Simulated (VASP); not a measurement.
A run of VASP 6.6.1 is set up as follows.

File INCAR:

```
SYSTEM = AlAs
PREC = Accurate ; ENCUT = 400
EDIFF = 1E-8 ; ISMEAR = -1
SIGMA = 0.05 ; LREAL = .FALSE.
LASPH = .TRUE. ; NELM = 120
ALGO = Normal ; ISIF = 2
LWAVE = .FALSE. ; LCHARG = .FALSE.
GGA = PS ; LEFG = .TRUE.
NBANDS = 11 ; GGA_COMPAT = .FALSE.
```

The input KPOINTS:

```
Automatic mesh
0
G
  11 11 11
  0 0 0
```

The input POSCAR:

```
AlAs
1.0
    0.0000000000      2.8304000000      2.8587040000
    2.8304000000      0.0000000000      2.8587040000
    2.8304000000      2.8304000000      0.0000000000
Al As
1 1
Direct
    0.0000000000      0.0000000000      0.0000000000
    0.7500000000      0.7500000000      0.7500000000
```

Potentials or basis: VASP PAW PBE potentials, release 64 (Al, As).

Run with:

```console
$ cat potpaw_PBE.64/Al/POTCAR potpaw_PBE.64/As/POTCAR > POTCAR
$ mpirun -np 1 vasp_std > vasp.out
```

Problem. What does it give for the pressure?

Solution. 0.1 GPa.

Problem. Estimate the band gap on the k mesh.

Solution. 1.35 eV (least direct gap 1.89 eV).

Stress tensor (GPa, compression positive):
```
 0.24  0.00  0.00
 0.00  0.24  0.00
 0.00  0.00 -0.30
```

Caveat: the cell differs from its parent crystal (zz strain of +1 %); without QUAD_EFG the Cq values of the log hold for a quadrupole moment of 1 mb, not for the nuclei; the PAW data sets were made with another functional, which shifts forces and pressure a little. A k mesh can miss the band edges.

Run time: the VASP run behind this (2 atoms in its input) took 49 s on one MPI rank of AMD EPYC 7R43 (Zen 3). The host was shared with other jobs, which can slow a run.
